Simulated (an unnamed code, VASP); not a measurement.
One calculation of I, two programs

The input INCAR:

```
SYSTEM = I
PREC = Accurate ; ENCUT = 520
EDIFF = 1E-6 ; ISMEAR = 1
SIGMA = 0.2 ; LREAL = .False.
LASPH = .True. ; NELM = 80
ALGO = Normal ; ISIF = 2
LWAVE = .False. ; LCHARG = .False.
GGA = PE ; NBANDS = 22
```

KPOINTS

```
regular mesh
0
Gamma
  8 8 4
  0 0 0
```

POSCAR

```
I
1.0
    4.4691335775     -2.3015586197      0.0000000000
    4.4691335775      2.3015586197      0.0000000000
    0.0000000000      0.0000000000      9.8759877929
I
4
Direct
    0.8427352896      0.1572647104      0.1220149726
    0.6572647104      0.3427352896      0.6220149726
    0.1572647104      0.8427352896      0.8779850274
    0.3427352896      0.6572647104      0.3779850274
```

Input for the unnamed code:

```yaml
crystal:
  lattice:
    - [4.4691335775, -2.3015586197, 0.0]
    - [4.4691335775, 2.3015586197, 0.0]
    - [0.0, 0.0, 9.8759877929]
  atoms:
    - { symbol: I, position: [0.8427352896, 0.1572647104, 0.1220149726] }
    - { symbol: I, position: [0.6572647104, 0.3427352896, 0.6220149726] }
    - { symbol: I, position: [0.1572647104, 0.8427352896, 0.8779850274] }
    - { symbol: I, position: [0.3427352896, 0.6572647104, 0.3779850274] }
hamiltonian:
  xc: pbe
  pseudopotentials:
    kind: paw
    paw:
      I: "pseudopotentials/I.paw"
basis:
  ecutwfc: 420
  fft_grid_basis: typed
kpoints:
  mp_grid: { grid: [8, 8, 4], shift: [0, 0, 0] }
magnetization:
  spin_polarized: false
scf:
  occupations: { method: cold, width: 0.2 }
  lower_state_search: "off"
output:
  stress: true
  write_density: true
  write_potential: true
  elf: true
  volumetric_format: npy
```

Alike in both runs: task single point; functional PBE; k mesh 8 × 8 × 4; no spin polarisation.

|  | VASP | unnamed code |
| --- | --- | --- |
| version | VASP 6.6.1 | unnamed code |
| potentials or method | VASP PAW PBE potentials, release 64 (I) | plane waves (420 eV) with PAW, scalar-relativistic |
| plane-wave cutoff (eV) | 520 | 420 |
| occupations | methfessel-paxton of order 1, width 0.2 eV | cold, width 0.2 eV |
| valence electrons in the cell | 28 | 68 |

|  | VASP | unnamed code | unnamed code less VASP |
| --- | --- | --- | --- |
| gap on the k mesh at the Fermi level (eV) | 1.00 | 0.99 | -0.008 |
| pressure (GPa) | -0.1 | 0.0 | +0.04 |
| traceless stress, the component that is largest in VASP (GPa) | -0.11 | -0.06 | +0.049 |

VASP's potentials hold 28 valence electrons a cell and the unnamed code's 68, so a difference there can come from the potentials and not from the codes.

Neither program's run includes spin-orbit coupling.

Time and hardware:

|  | unnamed code | VASP |
| --- | --- | --- |
| wall time | 57 s | not given |
| run on | 1 thread | 1 core |
| processor | Intel Xeon Platinum 8259CL (Skylake/Cascade Lake) | AMD EPYC 9R45 (Zen 5) |
| launch command | `dft run input.yaml --threads 1 --pin off --max-ram 3584MiB --backend cpu --events-out ev --progress --plain --runs-dir out` | `mpirun -np 1 vasp_std > vasp.out` |

Each time is that of a single run on a shared host, so it is rough. A time includes anything else that the run computed. The unnamed code was a development build. These times show the scale of the cost.
